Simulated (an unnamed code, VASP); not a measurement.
**Two plane-wave programs on PtSeS4**

File INCAR:

```
  PREC = Accurate
  ENCUT = 600
  EDIFF = 1E-6
  ISMEAR = 0
  SIGMA = 0.1
  LREAL = F
  LASPH = T
  NELM = 80
  ALGO = Normal
  ISIF = 3
  LWAVE = F
  LCHARG = F
  GGA = PE
  IBRION = 2
  NSW = 90
  EDIFFG = -0.04
```

KPOINTS

```
regular mesh
0
Gamma
  4 4 4
```

The input POSCAR:

```
PtSeS4
1.0
    0.0000000000      4.0556799400      4.0556799400
    4.0556799400      0.0000000000      4.0556799400
    4.0556799400      4.0556799400      0.0000000000
Pt Se S
1 1 4
Direct
    0.0000000000      0.0000000000      0.0000000000
    0.7500000000      0.7500000000      0.7500000000
    0.8769740200      0.3743419900      0.3743419900
    0.3743419900      0.3743419900      0.3743419900
    0.3743419900      0.8769740200      0.3743419900
    0.3743419900      0.3743419900      0.8769740200
```

Input for the unnamed code:

```yaml
crystal:
  lattice:
    - [0.0, 4.05567994, 4.05567994]
    - [4.05567994, 0.0, 4.05567994]
    - [4.05567994, 4.05567994, 0.0]
  atoms:
    - { symbol: Pt, position: [0.0, 0.0, 0.0] }
    - { symbol: Se, position: [0.75, 0.75, 0.75] }
    - { symbol: S, position: [0.87697402, 0.37434199, 0.37434199] }
    - { symbol: S, position: [0.37434199, 0.37434199, 0.37434199] }
    - { symbol: S, position: [0.37434199, 0.87697402, 0.37434199] }
    - { symbol: S, position: [0.37434199, 0.37434199, 0.87697402] }
basis:
  ecutwfc: 420
kpoints:
  mp_grid: { grid: [4, 4, 4] }
hamiltonian:
  xc: pbe
scf:
  occupations: { method: gaussian, width: 0.1 }
  lower_state_search: "off"
output:
  forces: true
  stress: true
  eigenvalues: true
relax:
  adjacent_minimum: "off"
  f_tol: 0.04
  max_steps: 70
  cell: { stress_tol: 0.4 }
```

Change from the starting cell: species swapped into the LuCdNi4 type (F-43m, No. 216).

Alike in both runs: task relaxation of cell and atoms; functional PBE; k mesh 4 × 4 × 4; occupations gaussian, width 0.1 eV; no spin polarisation.

|  | VASP | unnamed code |
| --- | --- | --- |
| version | VASP 6.6.1 | unnamed code |
| potentials or method | VASP PAW PBE potentials, release 64 (Pt, Se, S), cutoff 600 eV | scalar-relativistic, plane waves, PAW |
| valence electrons in the cell | 40 | 58 |

```tsv
	VASP	unnamed code	unnamed code less VASP
gap on the k mesh at the Fermi level, each at its own relaxed structure (eV)	none	none	-
relaxed volume (Å³/atom)	17.82	17.67	-0.142
relaxed length of the cell vector where the two differ most in proportion (Å)	5.327	5.313	-0.0142
```

A gap of «none» marks a metal or a gap that the smearing closes. VASP's potentials hold 40 valence electrons a cell and the unnamed code's 58, so a difference there can come from the potentials and not from the codes.

Neither program's run includes spin-orbit coupling. Noted on VASP's run: the volume moved by over 15 %.

How long it took:

|  | unnamed code | VASP |
| --- | --- | --- |
| wall time | 15 s | not given |
| run on | 1 thread | 1 core |
| processor | Intel Xeon Platinum 8488C (Sapphire Rapids) | Intel Xeon 6975P-C (Granite Rapids) |
| launch command | `dft run input.yaml --threads 1 --pin off --max-ram 2560MiB --backend cpu --events-out ev --progress --plain --runs-dir out` | `mpirun -np 1 vasp_std > vasp.out` |

Each run was timed once on a host shared with other jobs, which can slow it. The unnamed code's time covers its whole relaxation, of 7 steps. The unnamed code was a development build.
